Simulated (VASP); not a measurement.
The system is CsTl.

```
CELL_PARAMETERS angstrom
4.52267 0.00000 0.00000
0.00000 4.52267 0.00000
0.00000 0.00000 4.52267
ATOMIC_POSITIONS crystal
Cs 0.50000 0.50000 0.50000
Tl 0.00000 0.00000 0.00000
```

The cell was generated, and may not be a known phase.

| Item | Value |
| --- | --- |
| Program | VASP 6.6.1 |
| Task | relaxation of cell and atoms |
| Functional | PBE |
| Potentials or basis | VASP PAW PBE potentials, release 64 (Cs_sv, Tl_d) |
| Cutoff | 600 eV |
| k mesh | 12 × 12 × 12 |
| Occupations | gaussian, width 0.1 eV |
| Spin | no spin polarisation |

At the start: pressure 0.8 GPa; volume 46.25 Å³/atom.

**Question.** How do energy, volume and symmetry change on relaxing?

**Answer.** Over 4 steps the energy falls by 10.6 meV/atom and the volume is 50.80 Å³/atom (+9.8 %); space group Pm-3m (No. 221, to 0.1 Å) before and after.

Step by step:
| step | energy change (eV) | largest force (eV/Å) | pressure (GPa) | volume (Å³) |
| --- | --- | --- | --- | --- |
| 1 | 0.0000 | 0.0000 | 0.84 | 92.51 |
| 2 | -0.0133 | 0.0000 | 0.48 | 95.78 |
| 3 | -0.0199 | 0.0000 | -0.17 | 103.90 |
| 4 | -0.0212 | 0.0000 | -0.02 | 101.61 |

Final structure:
```
CELL_PARAMETERS angstrom
4.66630 0.00000 0.00000
0.00000 4.66630 0.00000
0.00000 0.00000 4.66630
ATOMIC_POSITIONS crystal
Cs 0.50000 0.50000 0.50000
Tl 0.00000 0.00000 0.00000
```

Timing: the PBE cell relaxation behind this (2 atoms in its input) took 2.4 min of wall time on one MPI rank of Intel Xeon Platinum 8488C (Sapphire Rapids). Command: `mpirun -np 1 vasp_std > vasp.out`. The host was shared with other jobs, which can slow a run.
